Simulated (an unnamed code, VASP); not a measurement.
# Li8P3: VASP beside the unnamed code

```
CELL_PARAMETERS angstrom
12.28103 0.00000 0.00000
0.00000 12.28103 0.00000
0.00000 0.00000 4.86732
ATOMIC_POSITIONS crystal
Li 0.50000 0.50000 0.50000
Li 0.68159 0.56841 0.00000
Li 0.31841 0.43159 0.00000
Li 0.56841 0.31841 0.00000
Li 0.43159 0.68159 0.00000
Li 0.00000 0.00000 0.50000
Li 0.93159 0.81841 0.00000
Li 0.06841 0.18159 0.00000
Li 0.81841 0.06841 0.00000
Li 0.18159 0.93159 0.00000
Li 0.86318 0.63682 0.50000
Li 0.00000 0.50000 0.00000
Li 0.13682 0.36318 0.50000
Li 0.63682 0.13682 0.50000
Li 0.50000 0.00000 0.00000
Li 0.36318 0.86318 0.50000
P 0.50000 0.50000 0.00000
P 0.00000 0.00000 0.00000
P 0.86318 0.63682 0.00000
P 0.13682 0.36318 0.00000
P 0.63682 0.13682 0.00000
P 0.36318 0.86318 0.00000
```

Alike in both runs: task single point; functional PBE; k mesh 2 × 2 × 4; occupations gaussian, width 0.1 eV; no spin polarisation.

|  | VASP | unnamed code |
| --- | --- | --- |
| version | VASP 6.6.1 | unnamed code |
| potentials or method | VASP PAW PBE potentials, release 64 (Li_sv, P) | scalar-relativistic, plane waves, PAW |
| plane-wave cutoff (eV) | 520 | 420 |
| valence electrons in the cell | 78 | 78 |

VASP gave:

- gap on the k mesh at the Fermi level (eV): none
- rms of the force components (eV/Å): 0.026

Q: Estimate the unnamed code's values.

A: gap on the k mesh at the Fermi level (eV): none; rms of the force components (eV/Å): 0.027.

Atom by atom the forces differ by 0.001 eV/Å (rms over components). A gap of «none» marks a metal or a gap that the smearing closes.

Noted on VASP's run: the cutoff is under 1.25 times that of the potentials, so the pressure is a little rough.

Cost of the runs:

- unnamed code: 51 s of wall time on 1 thread of an Arm Neoverse V1, started by `dft run input.yaml --threads 1 --pin off --max-ram 2560MiB --backend cpu --events-out ev --progress --plain --runs-dir out`.

Each run was timed once on a host shared with other jobs, which can slow it. A run may also have computed things that aren't shown. The unnamed code was a development build. These times show the scale of the cost.
